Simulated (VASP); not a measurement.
Set up this calculation in VASP 6.6.1, as the native input.

```yaml
Task: single point
Functional: LDA
Potentials_or_basis: VASP PAW LDA potentials, release 64 (Ru_pv, Si)
Cutoff: 500 eV
k_mesh: 9 × 9 × 9
Occupations: fermi-dirac, width 0.05 eV
Spin: no spin polarisation
Dipole_correction: no
Further_INCAR_settings: ALGO = Normal; EDIFF = 1e-06; NBANDS = 16
```

The structure of SiRu lies in POSCAR:

```
SiRu
1.0
    2.9354367128      0.0000000000      0.0000000000
    0.0000000000      2.9354367128      0.0000000000
    0.0000000000      0.0000000000      2.9354367128
Ru Si
1 1
Direct
    0.0000000000      0.0000000000      0.0000000000
    0.5000000000      0.5000000000      0.5000000000
```

One way to write it, as run:

INCAR

```
ALGO = Normal ; EDIFF = 1E-6
ENCUT = 500 ; GGA = CA
GGA_COMPAT = F ; ISIF = 2
ISMEAR = -1 ; LASPH = T
LCHARG = F ; LREAL = F
LWAVE = F ; NBANDS = 16
NELM = 120 ; PREC = Accurate
SIGMA = 0.05
```

KPOINTS

```
k-points
0
Gamma
  9 9 9
```

Potentials or basis: VASP PAW LDA potentials, release 64 (Ru_pv, Si).

The run is started by

```console
$ cat potpaw_LDA.64/Ru_pv/POTCAR potpaw_LDA.64/Si/POTCAR > POTCAR
$ mpirun -np 1 vasp_std > vasp.out
```

Results of the run:

```yaml
Pressure: -10.5 GPa
Band_gap_on_the_k_mesh: zero (bands 9 and 10 overlap by 0.28 eV)
```

Caveat: the cell stands under tension.

It took 13 s on 1 thread of AMD EPYC 7R43 64-Core Processor (Zen 3), with other jobs on the host, peak memory 0.1 GiB.
